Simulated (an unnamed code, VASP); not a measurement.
**One calculation of ZrSn2S3, two programs**

```
CELL_PARAMETERS angstrom
-2.87526 2.87526 4.70019
2.87526 -2.87526 4.70019
2.87526 2.87526 -4.70019
ATOMIC_POSITIONS crystal
Zr 0.50000 0.50000 0.00000
Sn 0.75000 0.25000 0.50000
Sn 0.25000 0.75000 0.50000
S 0.24109 0.24109 0.00000
S 0.75891 0.75891 0.00000
S 0.00000 0.00000 0.00000
```

Alike in both runs: functional PBE; k mesh 4 × 4 × 4; occupations gaussian, width 0.1 eV; no spin polarisation.

The unnamed code relaxed the structure, and its values are those at the end. VASP's run is a single point on that final structure, the one shown.

|  | VASP | unnamed code |
| --- | --- | --- |
| version | VASP 6.6.1 | unnamed code |
| potentials or method | VASP PAW PBE potentials, release 64 (Zr_sv, Sn_d, S) | scalar-relativistic, plane waves, PAW |
| plane-wave cutoff (eV) | 520 | 420 |
| valence electrons in the cell | 58 | 58 |

```tsv
	VASP	unnamed code	unnamed code less VASP
gap on the k mesh at the Fermi level (eV)	none	none	-
pressure (GPa)	0.0	0.0	+0.05
rms of the force components (eV/Å)	0.000	0.008	+0.0078
```

A gap of «none» marks a metal or a gap that the smearing closes. The functional is the same, so the differences come from potentials, cutoffs and numerics.

The k mesh is coarse, so the values compare programs but aren't converged.

Cost of the runs:

|  | unnamed code | VASP |
| --- | --- | --- |
| wall time | 99 s | not given |
| run on | 1 thread | 1 core |
| processor | Intel Xeon Platinum 8375C (Ice Lake) | Intel Xeon 6975P-C (Granite Rapids) |
| launch command | `dft run input.yaml --threads 1 --pin off --max-ram 2560MiB --backend cpu --events-out ev --progress --plain --runs-dir out` | `mpirun -np 1 vasp_std > vasp.out` |

Each run was timed once on a shared host, so it is rough. The unnamed code's time covers its whole relaxation, of 14 steps. The unnamed code was a development build. These times show the scale of the cost.
